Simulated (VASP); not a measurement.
Set up this calculation in VASP 6.6.1, as the native input.

| Property | Result |
| --- | --- |
| Task | relaxation of cell and atoms |
| Functional | PBE |
| Potentials or basis | VASP PAW PBE potentials, release 64 (Si, As) |
| Cutoff | 600 eV |
| k mesh | 4 × 4 × 4 |
| Occupations | gaussian, width 0.1 eV |
| Spin | no spin polarisation |
| Dipole correction | no |
| Further INCAR settings | ALGO = Normal; EDIFF = 1e-06; IBRION = 2; EDIFFG = -0.04; NSW = 90; ISIF = 3 |

The structure of Si3As2 lies in POSCAR:

```
Si3As2
1.0
    4.1439069100      0.0000000000      0.0000000000
    0.0000000000      4.4058049300      0.0000000000
    0.0000000000      0.0000000000      5.2191004800
Si As
3 2
Direct
    0.0000000000      0.2971144900      0.5000000000
    0.0000000000      0.7028855100      0.5000000000
    0.5000000000      0.5000000000      0.5000000000
    0.0000000000      0.0000000000      0.8171360300
    0.0000000000      0.0000000000      0.1828639700
```

The cell was generated, and may not be a known phase.

These files were run (other wordings do the same):

INCAR

```
PREC     = Accurate       # precision mode
ENCUT    = 600            # plane-wave cutoff, eV
EDIFF    = 1E-6           # SCF threshold, eV
ISMEAR   = 0              # smearing method
SIGMA    = 0.1            # smearing width, eV
LREAL    = False          # projectors in reciprocal space
LASPH    = True           # aspherical terms in the spheres
NELM     = 80             # most SCF steps
ALGO     = Normal         # electronic algorithm
ISIF     = 3              # what is computed and relaxed
LWAVE    = False          # write WAVECAR
LCHARG   = False          # write CHGCAR
GGA      = PE             # functional
IBRION   = 2              # ionic algorithm
NSW      = 90             # ionic steps
EDIFFG   = -0.04          # ionic threshold
```

KPOINTS

```
regular mesh
0
Gamma
  4 4 4
```

Potentials or basis: VASP PAW PBE potentials, release 64 (Si, As).

Run with:

```console
$ cat potpaw_PBE.64/Si/POTCAR potpaw_PBE.64/As/POTCAR > POTCAR
$ mpirun -np 1 vasp_std > vasp.out
```

Results of the run:

```json
{
 "Relaxed volume": "32.75 Å³/atom",
 "Relaxed cell": "a = 3.401 Å, b = 6.169 Å, c = 7.804 Å, α = 90.00°, β = 90.00°, γ = 90.00°",
 "Space group after relaxing (to 0.1 Å)": "Pmmm (No. 47)",
 "Pressure after relaxing": "0.0 GPa",
 "Largest force after relaxing": "0.008 eV/Å",
 "Band gap on the k mesh": "zero (bands 11 and 12 overlap by 3.20 eV)"
}
```

Caveat: the k points lie up to 0.46 Å⁻¹ apart in the final cell, too coarse for converged energies and pressures of a metal; the volume moved by over 15 % at a fixed basis, so the end points are rough; this functional lacks dispersion, which binds layers or chains, so the pressure and a relaxed spacing across them are unreliable.

It took 32 min on 1 thread of Intel Xeon 8259CL (shared host), peak memory 0.26 GiB.
